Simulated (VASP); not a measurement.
# Mg: single point with PBE

Crystal: Mg.

```
CELL_PARAMETERS angstrom
-1.81544 1.81544 1.81544
1.81544 -1.81544 1.81544
1.81544 1.81544 -1.81544
ATOMIC_POSITIONS crystal
Mg 0.00000 0.00000 0.00000
```

This cell differs from its parent crystal: volume scaled by 1.04.

| Item | Value |
| --- | --- |
| Program | VASP 6.6.1 |
| Task | single point |
| Functional | PBE |
| Potentials or basis | VASP PAW PBE potentials, release 64 (Mg) |
| Cutoff | 520 eV |
| k mesh | 13 × 13 × 13 |
| Occupations | fermi-dirac, width 0.05 eV |
| Spin | no spin polarisation |

The pressure is -1.4 GPa. The band gap on the k mesh is zero (band 1 reaches 4.90 eV, above the bottom of band 2 at 1.61 eV).

Levels at points of the mesh, in eV from the Fermi level:
| k point | band 1 | band 2 | band 3 | band 4 |
| --- | --- | --- | --- | --- |
| (0.00, 0.00, 0.00) | -6.79 | 12.71 | 12.71 | 12.71 |

Run time: 12 s on 1 thread of Intel Xeon 8259CL (shared host), peak memory 0.14 GiB.
